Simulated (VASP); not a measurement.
**Si2Ge2H: single point with PBE+D3(BJ)**

Slab: Si2Ge2H, a slab with vacuum.

```
CELL_PARAMETERS angstrom
7.84130 0.00000 0.00000
-3.92065 6.79077 0.00000
0.00000 0.00000 18.58801
ATOMIC_POSITIONS crystal
Si 0.16667 0.33333 0.24683
Si 0.16667 0.83333 0.24683
Si 0.66667 0.33333 0.24683
Si 0.66667 0.83333 0.24683
Ge 0.33333 0.16667 0.21519
Ge 0.33333 0.66667 0.21519
Ge 0.83333 0.16667 0.21519
Ge 0.83333 0.66667 0.21519
H 0.09136 0.33333 0.44050
H 0.24197 0.33333 0.44050
```

```json
{
  "Program": "VASP 6.6.1",
  "Task": "single point",
  "Functional": "PBE",
  "Dispersion": "D3(BJ)",
  "Potentials or basis": "VASP PAW PBE potentials, release 64 (Si, Ge_d, H)",
  "Cutoff": "410 eV",
  "k mesh": "6 × 6 × 1",
  "Occupations": "gaussian, width 0.1 eV",
  "Spin": "no spin polarisation",
  "Dipole correction": "yes",
  "Further INCAR settings": "ALGO = Normal; EDIFF = 1e-06; NBANDS = 48; NELMDL = -8"
}
```

```
Largest force              : 4.664 eV/Å
Band gap on the k mesh     : 0.01 eV, direct
Dispersion energy per atom : -0.144 eV
```

Forces in eV/Å, atoms in the order of the input:
```
Si   0.000  0.001 -0.001
Si   0.002  0.000  0.000
Si   0.000 -0.001  0.002
Si  -0.002  0.000  0.000
Ge  -0.006  0.003  0.006
Ge   0.000 -0.005  0.005
Ge   0.006  0.003  0.006
Ge   0.000  0.002  0.012
H    4.664 -0.001 -0.015
H   -4.664 -0.001 -0.015
```

Levels at points of the mesh, in eV from the valence-band top:
| k point | band 34 | band 35 | band 36 | band 37 | band 38 | band 39 | band 40 | band 41 |
| --- | --- | --- | --- | --- | --- | --- | --- | --- |
| (0.00, 0.00, 0.00) | -1.09 | -1.07 | -0.79 | -0.79 | 0.66 | 0.67 | 0.68 | 1.28 |
| (0.50, 0.00, 0.00) | -1.70 | -1.70 | -1.10 | -1.08 | 1.10 | 1.10 | 1.84 | 1.84 |
| (0.00, 0.50, 0.00) | -1.70 | -1.70 | -1.10 | -1.08 | 1.10 | 1.10 | 1.84 | 1.84 |

Run time: 22 min on 1 thread of AMD EPYC 7R43 64-Core Processor (Zen 3) (shared host), peak memory 0.91 GiB.
